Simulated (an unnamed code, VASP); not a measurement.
**One calculation of SiO2, two programs**

```
Si O
1.0
     4.97270    0.00000    0.00000
     0.00000    4.97270    0.00000
     0.00000    0.00000    6.92570
Si O
4 8
Direct
  0.30549 0.30549 0.00000
  0.19451 0.80549 0.25000
  0.69451 0.69451 0.50000
  0.80549 0.19451 0.75000
  0.23645 0.11665 0.18516
  0.38335 0.73645 0.43516
  0.76355 0.88335 0.68516
  0.61665 0.26355 0.93516
  0.73645 0.38335 0.56484
  0.88335 0.76355 0.31484
  0.26355 0.61665 0.06484
  0.11665 0.23645 0.81484
```

Alike in both runs: task electric field gradients; functional LDA; k mesh 6 × 6 × 5; occupations fermi-dirac, width 0.02 eV; no spin polarisation.

|  | VASP | unnamed code |
| --- | --- | --- |
| version | VASP 6.6.1 | unnamed code |
| potentials or method | VASP PAW LDA potentials, release 64 (Si, O) | plane-wave PAW, scalar-relativistic |
| plane-wave cutoff (eV) | 520 | 420 |
| valence electrons in the cell | 64 | 64 |

```csv
,VASP,unnamed code,unnamed code less VASP
gap on the k mesh at the Fermi level (eV),5.39,5.40,+0.003
pressure (GPa),-4.5,-4.6,-0.11
"traceless stress, the component that is largest in VASP (GPa)",-0.37,-0.33,+0.034
rms of the force components (eV/Å),0.162,0.160,-0.0019
size of Vzz on the site where it differs most (V/Å²),87.7,94.7,+6.93
```

The unnamed code warns that its potentials were made for another functional, while VASP's fit it. LDA's correlation is that of Perdew and Zunger in VASP and of Perdew and Wang (1992) in the unnamed code. Atom by atom the forces differ by 0.008 eV/Å (rms over components).

Time and hardware:

- unnamed code: 3.1 s of wall time on 4 threads of an Intel Xeon 6975P-C (Granite Rapids), started by `dft run input.yaml --threads 4 --pin off --max-ram 8192MiB --backend cpu --events-out ev --progress --plain --runs-dir out`.

Each run was timed once on a host shared with other jobs, which can slow it. A time includes anything else that the run computed. The unnamed code was a development build.
